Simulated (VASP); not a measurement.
# FeS2 (Pnnm) in VASP: further runs

Runs on FeS2. Level: r2SCAN. Tasks: single point.

Everything below comes from runs of VASP 6.6.1. Logs are shortened: lines on timing, memory, paths and dates and some standing lists are left out, and cuts for length are marked.

### 1 The cell of the first run

Symmetry: Pnnm, No. 58, orthorhombic system. The conventional cell has a = 4.371 Å, b = 5.328 Å, c = 3.400 Å, α = 90.00°, β = 90.00°, γ = 90.00°. Fe (site symmetry 2/m) has 6 S at 2.20 to 2.24 Å within 2.9 Å. S (site symmetry m) has 10 S at 2.19 to 3.19 Å and 3 Fe at 2.20 to 2.24 Å within 3.2 Å.

### 2 Single point, r2SCAN (epitaxial xy strain -1.4%)

POSCAR reads:

```
FeS2
1.0
    4.3709934420      0.0000000000      0.0000000000
    0.0000000000      5.3276520558      0.0000000000
    0.0000000000      0.0000000000      3.4002265487
Fe S
2 4
Direct
    0.5000000000      0.5000000000      0.5000000000
    0.0000000000      0.0000000000      0.0000000000
    0.2978941071      0.8778557810      0.5000000000
    0.7021058929      0.1221442190      0.5000000000
    0.2021058929      0.3778557810      0.0000000000
    0.7978941071      0.6221442190      0.0000000000
```

INCAR.step1 reads:

```
PREC = Accurate
ENCUT = 660
ISMEAR = 0
SIGMA = 0.01
LREAL = F
LASPH = T
NELM = 120
NBANDS = 29
GGA = PE
ALGO = Normal
EDIFF = 1E-5
LWAVE = T
LCHARG = F
GGA_COMPAT = F
```

INCAR.step2 reads:

```
PREC = Accurate
ENCUT = 660
EDIFF = 1E-6
ISMEAR = 0
SIGMA = 0.01
LREAL = F
LASPH = T
NELM = 120
ALGO = Normal
ISIF = 2
LWAVE = F
LCHARG = T
METAGGA = R2SCAN
LMIXTAU = T
LELF = T
LVHAR = T
NBANDS = 29
ISTART = 1
GGA_COMPAT = F
```

KPOINTS reads:

```
Automatic mesh
0
Gamma
  6 6 8
```

Potentials or basis: VASP PAW PBE potentials, release 64 (Fe, S).

On the command line:

```
> cat potpaw_PBE.64/Fe/POTCAR potpaw_PBE.64/S/POTCAR > POTCAR
> cp INCAR.step1 INCAR
> mpirun -np 1 vasp_std > vasp.out
> cp INCAR.step2 INCAR
> mpirun -np 1 vasp_std > vasp.out
```

OUTCAR:

```text
PREC = Accurate
   ENCUT = 660
   EDIFF = 1E-6
   ISMEAR = 0
   LREAL = F
   LASPH = T
   NELM = 120
   ISIF = 2
   METAGGA = R2SCAN
   ISTART = 1

 ion  position               nearest neighbor table
   1  0.500  0.500  0.500-   3 2.20   4 2.20   5 2.24   6 2.24   5 2.24   6 2.24
   2  0.000  0.000  0.000-   5 2.20   6 2.20   3 2.24   4 2.24   3 2.24   4 2.24
   3  0.298  0.878  0.500-   4 2.19   1 2.20   2 2.24   2 2.24
   4  0.702  0.122  0.500-   3 2.19   1 2.20   2 2.24   2 2.24
   5  0.202  0.378  0.000-   6 2.19   2 2.20   1 2.24   1 2.24
   6  0.798  0.622  0.000-   5 2.19   2 2.20   1 2.24   1 2.24

  LATTYP: Found a simple orthorhombic cell.
 ALAT       =     3.4002265487
 B/A-ratio  =     1.2855006510
 C/A-ratio  =     1.5668520846

  Lattice vectors:

 A1 = (   0.0000000000,   0.0000000000,   3.4002265487)
 A2 = (   4.3709934420,   0.0000000000,   0.0000000000)
 A3 = (   0.0000000000,   5.3276520558,   0.0000000000)

Analysis of symmetry for initial positions (statically):
=====================================================================
 Subroutine PRICEL returns:
 Original cell was already a primitive cell.

 Routine SETGRP: Setting up the symmetry group for a
 simple orthorhombic supercell.

 Subroutine GETGRP returns: Found  8 space group operations
 (whereof  4 operations were pure point group operations)
 out of a pool of  8 trial point group operations.

The static configuration has the point symmetry C_2h.
 The point group associated with its full space group is D_2h.

Analysis of symmetry for dynamics (positions and initial velocities):
=====================================================================
 Subroutine PRICEL returns:
 Original cell was already a primitive cell.

 Routine SETGRP: Setting up the symmetry group for a
 simple orthorhombic supercell.

 Subroutine GETGRP returns: Found  8 space group operations
 (whereof  4 operations were pure point group operations)
 out of a pool of  8 trial point group operations.

The dynamic configuration has the point symmetry C_2h.
 The point group associated with its full space group is D_2h.

 Subroutine INISYM returns: Found  8 space group operations
 (whereof  4 operations are pure point group operations),
 and found     1 'primitive' translations

----------------------------------------------------------------------------------------

                                     Primitive cell

  volume of cell :      79.1815

  direct lattice vectors                    reciprocal lattice vectors
     4.370993442  0.000000000  0.000000000     0.228780943  0.000000000  0.000000000
     0.000000000  5.327652056  0.000000000     0.000000000  0.187699945  0.000000000
     0.000000000  0.000000000  3.400226549     0.000000000  0.000000000  0.294098051

  length of vectors
     4.370993442  5.327652056  3.400226549     0.228780943  0.187699945  0.294098051

  position of ions in fractional coordinates (direct lattice)
     0.500000000  0.500000000  0.500000000
     0.000000000  0.000000000  0.000000000
     0.297894107  0.877855781  0.500000000
     0.702105893  0.122144219  0.500000000
     0.202105893  0.377855781  0.000000000
     0.797894107  0.622144219  0.000000000

  ion indices of the primitive-cell ions
   primitive index   ion index
                 1           1
                 2           2
                 3           3
                 4           4
                 5           5
                 6           6

----------------------------------------------------------------------------------------

 KPOINTS: Automatic mesh

Automatic generation of k-mesh.
 Grid dimensions read from file:
 generate k-points for:    6    6    8

 Generating k-lattice:

  Cartesian coordinates                     Fractional coordinates (reciprocal lattice)
     0.038130157  0.000000000  0.000000000     0.166666667  0.000000000  0.000000000
     0.000000000  0.031283324  0.000000000     0.000000000  0.166666667  0.000000000
     0.000000000  0.000000000  0.036762256     0.000000000  0.000000000  0.125000000

  Length of vectors
     0.038130157  0.031283324  0.036762256

  Shift w.r.t. Gamma in fractional coordinates (k-lattice)
     0.000000000  0.000000000  0.000000000

 Subroutine IBZKPT returns following result:
 ===========================================

 Found     80 irreducible k-points:

 Following reciprocal coordinates:
            Coordinates               Weight
  0.000000  0.000000  0.000000      1.000000
  0.166667  0.000000  0.000000      2.000000
  0.333333  0.000000  0.000000      2.000000
  0.500000  0.000000  0.000000      1.000000
  0.000000  0.166667  0.000000      2.000000
  0.166667  0.166667  0.000000      4.000000
[... 16 lines left out ...]
  0.333333  0.166667  0.125000      8.000000
  0.500000  0.166667  0.125000      4.000000
 [... further k-points ...]
   k-points           NKPTS =     80   k-points in BZ     NKDIM =     80   number of bands    NBANDS=     29
   number of dos      NEDOS =    301   number of ions     NIONS =      6
   total plane-waves  NPLWV =  53760
   dimension x,y,z NGX =    40 NGY =   48 NGZ =   28
   dimension x,y,z NGXF=    80 NGYF=   96 NGZF=   56
   ions per type =               2   4
   NGX,Y,Z   is equivalent  to a cutoff of  15.21, 14.98, 13.69 a.u.
   NGXF,Y,Z  is equivalent  to a cutoff of  30.43, 29.96, 27.38 a.u.
 SYSTEM =  unknown system
   PREC   = accura    normal or accurate (medium, high low for compatibility)
   ISTART =      1    job   : 0-new  1-cont  2-samecut
   ICHARG =      0    charge: 1-file 2-atom 10-const
   ISPIN  =      1    spin polarized calculation?
   LNONCOLLINEAR =      F non collinear calculations
   LSORBIT =      F    spin-orbit coupling
   LASPH  =      T    aspherical Exc in radial PAW
   ENCUT  =  660.0 eV  48.51 Ry    6.96 a.u.   9.16 11.16  7.12*2*pi/ulx,y,z
   NELM   =    120;   NELMIN=  2; NELMDL=  0     # of ELM steps
   EDIFF  = 0.1E-05   stopping-criterion for ELM
   LREAL  =      F    real-space projection
   EDIFFG = 0.1E-04   stopping-criterion for IOM
   NSW    =      0    number of steps for IOM
   IBRION =     -1    ionic relax: 0-MD 1-quasi-New 2-CG
   NFREE  =      0    steps in history (QN), initial steepest desc. (CG)
   ISIF   =      2    stress and relaxation
   ISYM   =      2    0-nonsym 1-usesym 2-fastsym
   POTIM  = 0.5000    time-step for ionic-motion
   TEBEG  =    0.0;   TEEND  =   0.0 temperature during run
   PSTRESS=    0.0 pullay stress
   NELECT =      40.0000    total number of electrons
   NUPDOWN=      -1.0000    fix difference up-down
   EMIN   =  10.00;   EMAX   =-10.00  energy-range for DOS
   EFERMI =   0.00;   METHOD = LEGACY
   ISMEAR =     0;   SIGMA  =   0.01  broadening in eV -4-tet -1-fermi 0-gaus
   EFERMI_NEDOS =   21; number of points for ismear=-14 and -15
   IALGO  =     38    algorithm
   IMIX   =      4    mixing-type and parameters
     AMIX     =   0.40;   BMIX     =  1.00
     AMIX_MAG =   1.60;   BMIX_MAG =  1.00
  volume/ion in A,a.u.               =      13.20        89.06
  Fermi-wavevector in a.u.,A,eV,Ry     =   1.303828  2.463877 23.129451  1.699967
  Thomas-Fermi vector in A             =   2.434804
   LORBIT       =      0    0 simple, 1 ext, 2 COOP (PROOUT), +10 PAW based schemes
   METAGGA = R2SCAN    functional components
   LHFCALC =     F    Hartree Fock is set to
   AEXX    =    0.0000 exact exchange contribution
   IVDW    =     0    specifies the selected vdW correction
   LEPSILON=     F    determine dielectric tensor
   LRPA    =     F    only Hartree local field effects (RPA)
 non-spin polarized calculation
 Gauss-broadening in eV      SIGMA  =   0.01
  energy-cutoff  :      660.00
  volume of cell :       79.18
 maximum number of plane-waves:      3080
 NGX is ok and might be reduce to    40

 number of electron      39.9999996 magnetization

 Free energy of the ion-electron system (eV)
  ---------------------------------------------------
  ext. energy  EPLUGINS =         0.00000000
  ---------------------------------------------------
  free energy    TOTEN  =       -63.83387846 eV

  energy without entropy =      -63.83387846  energy(sigma->0) =      -63.83387846

 E-fermi :   7.9580     XC(G=0): -12.5734

 val. band max:        7.8432069242   @ k =   0.3333   0.0000   0.1250
 cond. band min:       9.3548896812   @ k =   0.0000   0.5000   0.5000
 fundamental gap:      1.5116827570
 Fermi energy:         7.9579796929

 k-point     1 :       0.0000    0.0000    0.0000
  band No.  band energies     occupation
      1      -9.8296      2.00000
      2      -7.3644      2.00000
      3      -5.0485      2.00000
      4      -4.2558      2.00000
      5      -0.1220      2.00000
      6       1.5940      2.00000
[... 21 lines left out ...]
     28      14.4791      0.00000
     29      15.8048      0.00000

 k-point     2 :       0.1667    0.0000    0.0000
  band No.  band energies     occupation
      1      -9.6485      2.00000
      2      -7.3521      2.00000
      3      -5.0836      2.00000
      4      -4.8588      2.00000
      5       0.6992      2.00000
      6       0.8283      2.00000
[... 21 lines left out ...]
     28      14.7476      0.00000
     29      15.1748      0.00000

 k-point     3 :       0.3333    0.0000    0.0000
  band No.  band energies     occupation
      1      -9.1234      2.00000
      2      -7.5819      2.00000
      3      -5.5623      2.00000
      4      -5.2410      2.00000
      5      -0.0333      2.00000
      6       0.3344      2.00000
[... 21 lines left out ...]
     28      14.0348      0.00000
     29      15.2687      0.00000

 k-point     4 :       0.5000    0.0000    0.0000
  band No.  band energies     occupation
      1      -8.3358      2.00000
      2      -8.3358      2.00000
      3      -5.5223      2.00000
      4      -5.5223      2.00000
      5      -0.1532      2.00000
      6      -0.1532      2.00000
[... 21 lines left out ...]
     28      14.0330      0.00000
     29      15.5550      0.00000

 k-point     5 :       0.0000    0.1667    0.0000
  band No.  band energies     occupation
      1      -9.7142      2.00000
      2      -7.6346      2.00000
      3      -4.8988      2.00000
      4      -4.2604      2.00000
      5      -0.0813      2.00000
      6       1.6630      2.00000
[... 21 lines left out ...]
     28      15.1222      0.00000
     29      15.9979      0.00000
[... 510 lines left out ...]
     28      14.8917      0.00000
     29      15.7646      0.00000

 k-point    22 :       0.1667    0.1667    0.1250
  band No.  band energies     occupation
      1      -9.4035      2.00000
      2      -7.5425      2.00000
      3      -5.0657      2.00000
      4      -4.7160      2.00000
      5       0.5485      2.00000
      6       0.9679      2.00000
[... 21 lines left out ...]
     28      15.3079      0.00000
     29      16.1092      0.00000

 k-point    23 :       0.3333    0.1667    0.1250
  band No.  band energies     occupation
      1      -8.9031      2.00000
      2      -7.5973      2.00000
      3      -5.6691      2.00000
      4      -5.1951      2.00000
      5       0.1034      2.00000
      6       0.8231      2.00000
[... 21 lines left out ...]
     28      15.0579      0.00000
     29      15.7186      0.00000

 k-point    24 :       0.5000    0.1667    0.1250
  band No.  band energies     occupation
      1      -8.1787      2.00000
      2      -8.1787      2.00000
      3      -5.6360      2.00000
      4      -5.6360      2.00000
      5       0.2209      2.00000
      6       0.2209      2.00000
[... 21 lines left out ...]
     28      14.5783      0.00000
     29      16.1440      0.00000

 [... further k-points ...]

------------------------ aborting loop because EDIFF is reached ----------------------------------------

  FORCE on cell =-STRESS in cart. coord.  units (eV):
  Direction    XX          YY          ZZ          XY          YZ          ZX
  --------------------------------------------------------------------------------------
  -------------------------------------------------------------------------------------
  Total        2.0662757      3.1078732      0.0874818      0.0000000      0.0000000      0.0000000
  in kB       41.8095012     62.8854275      1.7701262      0.0000000      0.0000000      0.0000000
  external PRESSURE =      35.4883516 kB  Pullay stress =       0.0000000 kB

 VOLUME and BASIS-vectors are now :
 -----------------------------------------------------------------------------
  energy-cutoff  :      660.00
  volume of cell :       79.18
      direct lattice vectors                 reciprocal lattice vectors
     4.370993442  0.000000000  0.000000000     0.228780943  0.000000000  0.000000000
     0.000000000  5.327652056  0.000000000     0.000000000  0.187699945  0.000000000
     0.000000000  0.000000000  3.400226549     0.000000000  0.000000000  0.294098051

 POSITION                                       TOTAL-FORCE (eV/Angst)
 -----------------------------------------------------------------------------------
      2.18550      2.66383      1.70011         0.000000      0.000000      0.000000
      0.00000      0.00000      0.00000         0.000000      0.000000      0.000000
      1.30209      4.67691      1.70011         0.059133      0.041623      0.000000
      3.06890      0.65074      1.70011        -0.059133     -0.041623      0.000000
      0.88340      2.01308      0.00000        -0.059133      0.041623     -0.000000
      3.48759      3.31457      0.00000         0.059133     -0.041623      0.000000
 -----------------------------------------------------------------------------------
    total drift:                               -0.000000     -0.000000     -0.000000

  FREE ENERGIE OF THE ION-ELECTRON SYSTEM (eV)
  ---------------------------------------------------
  free  energy   TOTEN  =       -63.8338784573 eV

  energy  without entropy=      -63.8338784573  energy(sigma->0) =      -63.83387846
```

It took 25 min on 1 thread of Oxide Virtual Turin-like, shared host; peak memory 0.34 GiB.

What came out:

| Item | Value |
| --- | --- |
| Free energy | -63.8339 eV |
| Pressure | 3.5 GPa |
| Largest force | 0.072 eV/Å |
| Band gap on the k mesh | 1.51 eV (least direct gap 1.78 eV) |

Forces on the atoms (eV/Å):
```
Fe   0.000  0.000  0.000
Fe   0.000  0.000  0.000
S    0.059  0.042  0.000
S   -0.059 -0.042  0.000
S   -0.059  0.042  0.000
S    0.059 -0.042  0.000
```

Levels at points of the mesh, in eV from the valence-band top:
| k point | band 16 | band 17 | band 18 | band 19 | band 20 | band 21 | band 22 | band 23 | band 24 | band 25 |
| --- | --- | --- | --- | --- | --- | --- | --- | --- | --- | --- |
| (0.00, 0.00, 0.00) | -1.08 | -0.94 | -0.72 | -0.70 | -0.33 | 1.57 | 1.94 | 3.38 | 3.65 | 3.99 |
| (0.50, 0.00, 0.00) | -1.11 | -0.60 | -0.60 | -0.03 | -0.03 | 2.29 | 2.29 | 2.40 | 2.40 | 3.31 |
| (0.00, 0.50, 0.00) | -1.02 | -0.75 | -0.75 | -0.32 | -0.32 | 1.57 | 1.57 | 3.04 | 3.04 | 3.48 |
| (0.50, 0.50, 0.00) | -1.18 | -1.04 | -1.04 | -0.85 | -0.85 | 1.94 | 1.94 | 2.44 | 2.44 | 3.76 |
| (0.00, 0.00, 0.50) | -1.25 | -0.86 | -0.86 | -0.50 | -0.50 | 2.05 | 2.05 | 2.29 | 2.29 | 2.65 |
| (0.50, 0.00, 0.50) | -0.93 | -0.69 | -0.69 | -0.44 | -0.44 | 2.03 | 2.03 | 2.60 | 2.60 | 4.20 |
| (0.00, 0.50, 0.50) | -1.74 | -1.38 | -1.38 | -0.47 | -0.47 | 1.51 | 1.51 | 2.69 | 2.69 | 3.56 |
| (0.50, 0.50, 0.50) | -1.36 | -0.58 | -0.58 | -0.45 | -0.45 | 2.18 | 2.18 | 2.75 | 2.75 | 3.13 |

Caveat: the cell differs from its parent crystal (epitaxial xy strain -1.4%); the stress differs along the axes, from 0 to 6 GPa; the PAW data sets were made with another functional, which shifts forces and pressure a little. A k mesh can miss the band edges.

### 3 Single point, r2SCAN

This run uses another cell than the first one, of 13.48 Å³/atom.

POSCAR reads:

```
FeS2
1.0
    4.4308093685      0.0000000000      0.0000000000
    0.0000000000      5.4005596105      0.0000000000
    0.0000000000      0.0000000000      3.3792368070
Fe S
2 4
Direct
    0.5000000000      0.5000000000      0.5000000000
    0.0000000000      0.0000000000      0.0000000000
    0.2990463062      0.8778422774      0.5000000000
    0.7009536938      0.1221577226      0.5000000000
    0.2009536938      0.3778422774      0.0000000000
    0.7990463062      0.6221577226      0.0000000000
```

INCAR.step1 reads:

```
SYSTEM = FeS2
ALGO = Normal
EDIFF = 1E-5
ENCUT = 660
GGA = PE
GGA_COMPAT = .FALSE.
ISMEAR = 0
LASPH = .TRUE.
LCHARG = .FALSE.
LREAL = .FALSE.
LWAVE = .TRUE.
NBANDS = 29
NELM = 120
PREC = Accurate
SIGMA = 0.01
```

INCAR.step2 reads:

```
SYSTEM = FeS2
ALGO = Normal
EDIFF = 1E-6
ENCUT = 660
GGA_COMPAT = .FALSE.
ISIF = 2
ISMEAR = 0
ISTART = 1
LASPH = .TRUE.
LCHARG = .TRUE.
LELF = .TRUE.
LMIXTAU = .TRUE.
LREAL = .FALSE.
LVHAR = .TRUE.
LWAVE = .FALSE.
METAGGA = R2SCAN
NBANDS = 29
NELM = 120
PREC = Accurate
SIGMA = 0.01
```

KPOINTS reads:

```
k-points
0
G
  6 6 8
  0 0 0
```

Potentials or basis: VASP PAW PBE potentials, release 64 (Fe, S).

On the command line:

```
> cat potpaw_PBE.64/Fe/POTCAR potpaw_PBE.64/S/POTCAR > POTCAR
> cp INCAR.step1 INCAR
> mpirun -np 1 vasp_std > vasp.out
> cp INCAR.step2 INCAR
> mpirun -np 1 vasp_std > vasp.out
```

Run time: 24 min. Hardware: 1 thread of Oxide Virtual Turin-like, shared host; peak memory 0.34 GiB.

The run converged. Its results:

```
Free energy            : -63.8694 eV
Pressure               : 0.0 GPa
Largest force          : 0.070 eV/Å
Band gap on the k mesh : 1.41 eV (least direct gap 1.70 eV)
```

Forces on the atoms (eV/Å):
```
Fe   0.000  0.000  0.000
Fe   0.000  0.000  0.000
S    0.059  0.038  0.000
S   -0.059 -0.038  0.000
S   -0.059  0.038  0.000
S    0.059 -0.038  0.000
```

Stress tensor (GPa, compression positive):
```
-0.21  0.00  0.00
 0.00 -0.03  0.00
 0.00  0.00  0.13
```

Levels at points of the mesh, in eV from the valence-band top:
```csv
k point,band 16,band 17,band 18,band 19,band 20,band 21,band 22,band 23,band 24,band 25
"(0.00, 0.00, 0.00)",-1.02,-0.94,-0.73,-0.69,-0.36,1.55,1.82,3.20,3.55,3.87
"(0.50, 0.00, 0.00)",-1.17,-0.65,-0.65,-0.01,-0.01,2.24,2.24,2.32,2.32,3.17
"(0.00, 0.50, 0.00)",-0.99,-0.80,-0.80,-0.31,-0.31,1.51,1.51,2.85,2.85,3.40
"(0.50, 0.50, 0.00)",-1.32,-1.06,-1.06,-0.82,-0.82,1.80,1.80,2.38,2.38,3.62
"(0.00, 0.00, 0.50)",-1.31,-0.88,-0.88,-0.43,-0.43,1.99,1.99,2.14,2.14,2.59
"(0.50, 0.00, 0.50)",-0.91,-0.72,-0.72,-0.40,-0.40,1.95,1.95,2.42,2.42,4.07
"(0.00, 0.50, 0.50)",-1.73,-1.36,-1.36,-0.42,-0.42,1.41,1.41,2.62,2.62,3.46
"(0.50, 0.50, 0.50)",-1.36,-0.58,-0.58,-0.41,-0.41,2.03,2.03,2.56,2.56,3.09
```

Caveat: the PAW data sets were made with another functional, which shifts forces and pressure a little.
